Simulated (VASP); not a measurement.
# SiNi (P2_1) in VASP: single point with PBEsol

Aim: the single point of SiNi with PBEsol.

Everything below comes from runs of VASP 6.6.1. Logs are shortened: lines on timing, memory, paths and dates and some standing lists are left out, and cuts for length are marked.

**1. The cell of the first run**

Symmetry: P2_1, No. 4, monoclinic system. Conventional cell: a = 4.470 Å, b = 4.468 Å, c = 4.470 Å, α = 90.00°, β = 93.01°, γ = 90.00°. Si (site symmetry 1) has 7 Ni at 2.38 to 2.43 Å and 6 Si at 2.70 to 2.82 Å within 3.1 Å. Si (site symmetry 1) has 7 Ni at 2.30 to 2.46 Å and 6 Si at 2.70 to 2.82 Å within 3.0 Å. Ni (site symmetry 1) has 7 Si at 2.34 to 2.46 Å and 6 Ni at 2.70 to 2.81 Å within 3.1 Å. Within 3.0 Å of Ni (site symmetry 1) lie 7 Si at 2.30 to 2.43 Å and 6 Ni at 2.70 to 2.81 Å.

**2. Single point, PBEsol (strain +0.0525 x Voigt [0, 0, 0, 0, 1, 0])**

Contents of INCAR:

```
PREC = Accurate
ENCUT = 520
EDIFF = 1E-6
ISMEAR = 0
SIGMA = 0.15
LREAL = F
LASPH = T
NELM = 60
ALGO = Normal
ISIF = 2
LWAVE = F
LCHARG = F
GGA = PS
NBANDS = 38
```

Contents of KPOINTS:

```
Automatic mesh
0
Gamma
  10 10 10
```

Contents of POSCAR:

```
SiNi
1.0
    4.4679769961      0.0000000000      0.1172843961
    0.0000000000      4.4679769961      0.0000000000
    0.1172843961      0.0000000000      4.4679769961
Si Ni
4 4
Direct
    0.8464645287      0.8464645287      0.8464645287
    0.6535354713      0.1535354713      0.3464645287
    0.3464645287      0.6535354713      0.1535354713
    0.1535354713      0.3464645287      0.6535354713
    0.1489904887      0.1489904887      0.1489904887
    0.3510095113      0.8510095113      0.6489904887
    0.6489904887      0.3510095113      0.8510095113
    0.8510095113      0.6489904887      0.3510095113
```

Potentials or basis: VASP PAW PBE potentials, release 64 (Si, Ni).

Run with:

```
$ cat potpaw_PBE.64/Si/POTCAR potpaw_PBE.64/Ni/POTCAR > POTCAR
$ mpirun -np 1 vasp_std > vasp.out
```

OUTCAR:

```text
PREC = Accurate
   ENCUT = 520
   EDIFF = 1E-6
   ISMEAR = 0
   LREAL = F
   LASPH = T
   NELM = 60
   ISIF = 2
   GGA = PS

 ion  position               nearest neighbor table
   1  0.846  0.846  0.846-   6 2.38   5 2.38   7 2.38   8 2.38   7 2.42   8 2.42   6 2.43   3 2.70
                             2 2.72   4 2.74   4 2.74   2 2.80   3 2.82
   2  0.654  0.154  0.346-   6 2.30   5 2.34   8 2.38   7 2.38   7 2.42   8 2.42   5 2.46   4 2.70
                             1 2.72   3 2.78   3 2.78   1 2.80   4 2.82
   3  0.346  0.654  0.154-   7 2.30   8 2.34   5 2.38   6 2.38   6 2.42   5 2.42   8 2.46   1 2.70
                             4 2.72   2 2.78   2 2.78   4 2.80   1 2.82
   4  0.154  0.346  0.654-   7 2.38   8 2.38   6 2.38   5 2.38   6 2.42   5 2.42   7 2.43   2 2.70
                             3 2.72   1 2.74   1 2.74   3 2.80   2 2.82
   5  0.149  0.149  0.149-   2 2.34   1 2.38   4 2.38   3 2.38   3 2.42   4 2.42   2 2.46   7 2.70
                             6 2.71   8 2.73   8 2.73   6 2.79   7 2.81
   6  0.351  0.851  0.649-   2 2.30   1 2.38   4 2.38   3 2.38   4 2.42   3 2.42   1 2.43   8 2.70
                             5 2.71   7 2.78   7 2.78   5 2.79   8 2.81
   7  0.649  0.351  0.851-   3 2.30   4 2.38   1 2.38   2 2.38   1 2.42   2 2.42   4 2.43   5 2.70
                             8 2.71   6 2.78   6 2.78   8 2.79   5 2.81
   8  0.851  0.649  0.351-   3 2.34   4 2.38   1 2.38   2 2.38   2 2.42   1 2.42   3 2.46   6 2.70
                             7 2.71   5 2.73   5 2.73   7 2.79   6 2.81

  LATTYP: Found a base centered orthorhombic cell.
 ALAT       =     6.1528084806
 B/A-ratio  =     1.0539152760
 C/A-ratio  =     0.7261687098

  Lattice vectors:

 A1 = (  -4.4679769961,   0.0000000000,  -0.1172843961)
 A2 = (   0.1172843961,   0.0000000000,   4.4679769961)
 A3 = (   0.0000000000,   4.4679769961,   0.0000000000)

Analysis of symmetry for initial positions (statically):
=====================================================================
 Subroutine PRICEL returns:
 Original cell was already a primitive cell.

 Routine SETGRP: Setting up the symmetry group for a
 base centered orthorhombic supercell.

 Subroutine GETGRP returns: Found  2 space group operations
 (whereof  1 operations were pure point group operations)
 out of a pool of  8 trial point group operations.

The static configuration has the point symmetry C_1 .
 The point group associated with its full space group is C_2 .

Analysis of symmetry for dynamics (positions and initial velocities):
=====================================================================
 Subroutine PRICEL returns:
 Original cell was already a primitive cell.

 Routine SETGRP: Setting up the symmetry group for a
 base centered orthorhombic supercell.

 Subroutine GETGRP returns: Found  2 space group operations
 (whereof  1 operations were pure point group operations)
 out of a pool of  8 trial point group operations.

The dynamic configuration has the point symmetry C_1 .
 The point group associated with its full space group is C_2 .

 Subroutine INISYM returns: Found  2 space group operations
 (whereof  1 operations are pure point group operations),
 and found     1 'primitive' translations

----------------------------------------------------------------------------------------

                                     Primitive cell

  volume of cell :      89.1320

  direct lattice vectors                    reciprocal lattice vectors
     4.467976996  0.000000000  0.117284396     0.223969268  0.000000000 -0.005879193
     0.000000000  4.467976996  0.000000000     0.000000000  0.223814939  0.000000000
     0.117284396  0.000000000  4.467976996    -0.005879193  0.000000000  0.223969268

  length of vectors
     4.469516089  4.467976996  4.469516089     0.224046419  0.223814939  0.224046419

  position of ions in fractional coordinates (direct lattice)
     0.846464529  0.846464529  0.846464529
     0.653535471  0.153535471  0.346464529
     0.346464529  0.653535471  0.153535471
     0.153535471  0.346464529  0.653535471
     0.148990489  0.148990489  0.148990489
     0.351009511  0.851009511  0.648990489
     0.648990489  0.351009511  0.851009511
     0.851009511  0.648990489  0.351009511

  ion indices of the primitive-cell ions
   primitive index   ion index
                 1           1
                 2           2
                 3           3
                 4           4
                 5           5
                 6           6
                 7           7
                 8           8

----------------------------------------------------------------------------------------

 KPOINTS: Automatic mesh

Automatic generation of k-mesh.
 Grid dimensions read from file:
 generate k-points for:   10   10   10

 Generating k-lattice:

  Cartesian coordinates                     Fractional coordinates (reciprocal lattice)
     0.022396927  0.000000000 -0.000587919     0.100000000  0.000000000  0.000000000
     0.000000000  0.022381494  0.000000000     0.000000000  0.100000000  0.000000000
    -0.000587919  0.000000000  0.022396927     0.000000000  0.000000000  0.100000000

  Length of vectors
     0.022404642  0.022381494  0.022404642

  Shift w.r.t. Gamma in fractional coordinates (k-lattice)
     0.000000000  0.000000000  0.000000000

 Subroutine IBZKPT returns following result:
 ===========================================

 Found    312 irreducible k-points:

 Following reciprocal coordinates:
            Coordinates               Weight
  0.000000  0.000000  0.000000      1.000000
  0.100000  0.000000 -0.000000      2.000000
  0.000000  0.000000 -0.100000      2.000000
  0.200000  0.000000 -0.000000      2.000000
  0.000000  0.000000 -0.200000      2.000000
  0.300000  0.000000  0.000000      2.000000
[... 16 lines left out ...]
  0.000000  0.200000  0.000000      2.000000
  0.100000  0.200000 -0.000000      4.000000
 [... further k-points ...]
   k-points           NKPTS =    312   k-points in BZ     NKDIM =    312   number of bands    NBANDS=     38
   number of dos      NEDOS =    301   number of ions     NIONS =      8
   total plane-waves  NPLWV =  46656
   dimension x,y,z NGX =    36 NGY =   36 NGZ =   36
   dimension x,y,z NGXF=    72 NGYF=   72 NGZF=   72
   ions per type =               4   4
   NGX,Y,Z   is equivalent  to a cutoff of  13.39, 13.39, 13.39 a.u.
   NGXF,Y,Z  is equivalent  to a cutoff of  26.78, 26.79, 26.78 a.u.
 SYSTEM =  unknown system
   PREC   = accura    normal or accurate (medium, high low for compatibility)
   ISTART =      0    job   : 0-new  1-cont  2-samecut
   ICHARG =      2    charge: 1-file 2-atom 10-const
   ISPIN  =      1    spin polarized calculation?
   LNONCOLLINEAR =      F non collinear calculations
   LSORBIT =      F    spin-orbit coupling
   LASPH  =      T    aspherical Exc in radial PAW
   ENCUT  =  520.0 eV  38.22 Ry    6.18 a.u.   8.31  8.31  8.31*2*pi/ulx,y,z
   NELM   =     60;   NELMIN=  2; NELMDL= -5     # of ELM steps
   EDIFF  = 0.1E-05   stopping-criterion for ELM
   LREAL  =      F    real-space projection
   EDIFFG = 0.1E-04   stopping-criterion for IOM
   NSW    =      0    number of steps for IOM
   IBRION =     -1    ionic relax: 0-MD 1-quasi-New 2-CG
   NFREE  =      0    steps in history (QN), initial steepest desc. (CG)
   ISIF   =      2    stress and relaxation
   ISYM   =      2    0-nonsym 1-usesym 2-fastsym
   POTIM  = 0.5000    time-step for ionic-motion
   TEBEG  =    0.0;   TEEND  =   0.0 temperature during run
   PSTRESS=    0.0 pullay stress
   NELECT =      56.0000    total number of electrons
   NUPDOWN=      -1.0000    fix difference up-down
   EMIN   =  10.00;   EMAX   =-10.00  energy-range for DOS
   EFERMI =   0.00;   METHOD = LEGACY
   ISMEAR =     0;   SIGMA  =   0.15  broadening in eV -4-tet -1-fermi 0-gaus
   EFERMI_NEDOS =   21; number of points for ismear=-14 and -15
   IALGO  =     38    algorithm
   IMIX   =      4    mixing-type and parameters
     AMIX     =   0.40;   BMIX     =  1.00
     AMIX_MAG =   1.60;   BMIX_MAG =  1.00
  volume/ion in A,a.u.               =      11.14        75.19
  Fermi-wavevector in a.u.,A,eV,Ry     =   1.402145  2.649670 26.749211  1.966012
  Thomas-Fermi vector in A             =   2.524936
   LORBIT       =      0    0 simple, 1 ext, 2 COOP (PROOUT), +10 PAW based schemes
   GGA     = PS    functional components
   LHFCALC =     F    Hartree Fock is set to
   AEXX    =    0.0000 exact exchange contribution
   IVDW    =     0    specifies the selected vdW correction
   LEPSILON=     F    determine dielectric tensor
   LRPA    =     F    only Hartree local field effects (RPA)
 non-spin polarized calculation
 Gauss-broadening in eV      SIGMA  =   0.15
  energy-cutoff  :      520.00
  volume of cell :       89.13
 maximum number of plane-waves:      2430
 NGX is ok and might be reduce to    36

 number of electron      56.0000011 magnetization

 Free energy of the ion-electron system (eV)
  ---------------------------------------------------
  ext. energy  EPLUGINS =         0.00000000
  ---------------------------------------------------
  free energy    TOTEN  =       -51.53179303 eV

  energy without entropy =      -51.50031727  energy(sigma->0) =      -51.51605515

 E-fermi :  12.2033     XC(G=0): -12.7958

 val. band max:       12.1942889270   @ k =  -0.2000   0.0000  -0.4000
 cond. band min:      12.2063778565   @ k =   0.0000  -0.1000  -0.3000
 fundamental gap:      0.0120889294
 Fermi energy:        12.2032657221

 k-point     1 :       0.0000    0.0000    0.0000
  band No.  band energies     occupation
      1      -2.2217      2.00000
      2       3.2476      2.00000
      3       3.2909      2.00000
      4       3.3130      2.00000
      5       5.7495      2.00000
      6       5.7749      2.00000
[... 30 lines left out ...]
     37      16.6436      0.00000
     38      16.8914      0.00000
[... 941 lines left out ...]
     37      16.3871      0.00000
     38      17.0947      0.00000

 [... further k-points ...]

------------------------ aborting loop because EDIFF is reached ----------------------------------------

  FORCE on cell =-STRESS in cart. coord.  units (eV):
  Direction    XX          YY          ZZ          XY          YZ          ZX
  --------------------------------------------------------------------------------------
  -------------------------------------------------------------------------------------
  Total        0.5385261      0.1092496      0.4132566      0.0000000      0.0000000     -2.3447793
  in kB        9.6801909      1.9637998      7.4284294      0.0000000      0.0000000    -42.1482102
  external PRESSURE =       6.3574734 kB  Pullay stress =       0.0000000 kB

 VOLUME and BASIS-vectors are now :
 -----------------------------------------------------------------------------
  energy-cutoff  :      520.00
  volume of cell :       89.13
      direct lattice vectors                 reciprocal lattice vectors
     4.467976996  0.000000000  0.117284396     0.223969268  0.000000000 -0.005879193
     0.000000000  4.467976996  0.000000000     0.000000000  0.223814939  0.000000000
     0.117284396  0.000000000  4.467976996    -0.005879193  0.000000000  0.223969268

 POSITION                                       TOTAL-FORCE (eV/Angst)
 -----------------------------------------------------------------------------------
      3.88126      3.78198      3.88126        -0.034642      0.070578      0.073846
      2.96062      0.68599      1.62465        -0.021690      0.085259     -0.093243
      1.56600      2.91998      0.72663         0.021690      0.085259      0.093243
      0.76264      1.54800      2.93799         0.034642      0.070578     -0.073846
      0.68316      0.66569      0.68316         0.123763     -0.075671     -0.039191
      1.64442      3.80229      2.94084         0.081981     -0.080166      0.047587
      2.99948      1.56830      3.87841        -0.081981     -0.080166     -0.047587
      3.84346      2.89967      1.66811        -0.123763     -0.075671      0.039191
 -----------------------------------------------------------------------------------
    total drift:                                0.000000      0.000125     -0.000000

  FREE ENERGIE OF THE ION-ELECTRON SYSTEM (eV)
  ---------------------------------------------------
  free  energy   TOTEN  =       -51.5317930270 eV

  energy  without entropy=      -51.5003172678  energy(sigma->0) =      -51.51605515
```

Run time: 15 min. Hardware: 1 thread of Intel Xeon Platinum 8175M at 2.50GHz (Skylake/Cascade Lake), shared host; peak memory 0.8 GiB.

What came out:

- Free energy: -51.5318 eV
- Pressure: 0.6 GPa
- Largest force: 0.150 eV/Å
- Band gap on the k mesh: zero (bands 28 and 29 overlap by 1.26 eV)

Forces in eV/Å, atoms in the order of the input:
```
Si  -0.035  0.071  0.074
Si  -0.022  0.085 -0.093
Si   0.022  0.085  0.093
Si   0.035  0.071 -0.074
Ni   0.124 -0.076 -0.039
Ni   0.082 -0.080  0.048
Ni  -0.082 -0.080 -0.048
Ni  -0.124 -0.076  0.039
```

Stress tensor (GPa, compression positive):
```
 0.97  0.00 -4.21
 0.00  0.20  0.00
-4.21  0.00  0.74
```

Caveat: the cell differs from its parent crystal (strain +0.0525 x Voigt [0, 0, 0, 0, 1, 0]); the PAW data sets were made with another functional, which shifts forces and pressure a little.
